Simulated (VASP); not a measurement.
Set up this calculation in VASP 6.6.1, as the native input.

```yaml
Task: single point
Functional: PBE
Dispersion: D3(BJ)
Potentials_or_basis: VASP PAW PBE potentials, release 64 (Tl_d)
Cutoff: 500 eV
k_mesh: 6 × 6 × 2
Occupations: gaussian, width 0.1 eV
Spin: no spin polarisation
Dipole_correction: no
Further_INCAR_settings: ALGO = Normal; EDIFF = 1e-06; NBANDS = 34
```

The structure of Tl lies in POSCAR:

```
Tl
1.0
    3.6487630707      0.0000000000      0.0000000000
   -1.8243815353      3.1599215117      0.0000000000
    0.0000000000      0.0000000000     11.8701147190
Tl
4
Direct
    0.0000000000      0.0000000000      0.0000000000
    0.3333333333      0.6666666667      0.7500000000
    0.0000000000      0.0000000000      0.5000000000
    0.6666666667      0.3333333333      0.2500000000
```

These files were run (other wordings do the same):

INCAR

```
SYSTEM = Tl
ALGO = Normal
EDIFF = 1E-6
ENCUT = 500
GGA = PE
GGA_COMPAT = .FALSE.
ISIF = 2
ISMEAR = 0
IVDW = 12
LASPH = .TRUE.
LCHARG = .FALSE.
LREAL = .FALSE.
LWAVE = .FALSE.
NBANDS = 34
NELM = 120
PREC = Accurate
SIGMA = 0.1
```

KPOINTS

```
k-points
0
G
  6 6 2
  0 0 0
```

Potentials or basis: VASP PAW PBE potentials, release 64 (Tl_d).

Command:

```sh
$ cat potpaw_PBE.64/Tl_d/POTCAR > POTCAR
$ mpirun -np 1 vasp_std > vasp.out
```

Results of the run:

```json
{"Pressure": "-3.3 GPa", "Band gap on the k mesh": "zero (bands 26 and 27 overlap by 3.48 eV)", "Dispersion energy per atom": "-0.285 eV"}
```

Caveat: the cell stands under tension; spin-orbit coupling is left out, which moves the levels of the heavy elements.

It took 54 s on 1 thread of Intel Xeon 8259CL (shared host), peak memory 0.26 GiB.
